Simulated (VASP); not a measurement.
Wanted: the native input for a VASP 6.6.1 run.

```yaml
Task: single point
Functional: PBEsol-based screened hybrid with 25 % exact exchange
Potentials_or_basis: VASP PAW PBE potentials, release 64 (Li_sv)
Cutoff: 520 eV
k_mesh: 6 × 6 × 6
Occupations: fermi-dirac, width 0.05 eV
Spin: no spin polarisation
Dipole_correction: no
Grid_for_exact_exchange_PRECFOCK: Normal
Share_of_exact_exchange: 0.25
Further_INCAR_settings: ALGO = Normal; EDIFF = 1e-06; NBANDS = 8
Screening_parameter: 0.207 1/Å
```

Crystal: Li.

```
Li
1.0
    -1.73680    1.73680    1.73680
     1.73680   -1.73680    1.73680
     1.73680    1.73680   -1.73680
Li
1
Direct
  0.00000 0.00000 0.00000
```

These files were run (other wordings do the same):

POSCAR

```
Li
1.0
   -1.7367981543      1.7367981543      1.7367981543
    1.7367981543     -1.7367981543      1.7367981543
    1.7367981543      1.7367981543     -1.7367981543
Li
1
Direct
    0.0000000000      0.0000000000      0.0000000000
```

INCAR.step1

```
SYSTEM = Li
PREC = Accurate
ENCUT = 520
EDIFF = 1E-5
ISMEAR = -1
SIGMA = 0.05
LREAL = .False.
LASPH = .True.
NELM = 100
ALGO = Normal
ISIF = 2
LWAVE = .True.
NBANDS = 8
GGA = PE
```

INCAR.step2

```
SYSTEM = Li
PREC = Accurate
ENCUT = 520
EDIFF = 1E-6
ISMEAR = -1
SIGMA = 0.05
LREAL = .False.
LASPH = .True.
NELM = 100
ALGO = Normal
ISIF = 2
LWAVE = .False.
LCHARG = .True.
GGA = PS
LHFCALC = .True.
AEXX = 0.25
HFSCREEN = 0.207
PRECFOCK = Normal
LELF = .True.
LVHAR = .True.
NBANDS = 8
ISTART = 1
```

KPOINTS

```
Automatic mesh
0
Gamma
  6 6 6
  0 0 0
```

Potentials or basis: VASP PAW PBE potentials, release 64 (Li_sv).

The run is started by

```console
$ cat potpaw_PBE.64/Li_sv/POTCAR > POTCAR
$ cp INCAR.step1 INCAR
$ mpirun -np 1 vasp_std > vasp.out
$ cp INCAR.step2 INCAR
$ mpirun -np 1 vasp_std > vasp.out
```

It gave:

The band gap on the k mesh is zero (an odd number of electrons rules out a gap without spin polarisation).

Caveat: the k points lie up to 0.43 Å⁻¹ apart, too coarse for converged energies and pressures of a metal.

It took 61 s on 1 thread of Intel(R) Xeon(R) Platinum 8375C CPU @ 2.90GHz (Ice Lake) (shared host), peak memory 0.23 GiB.
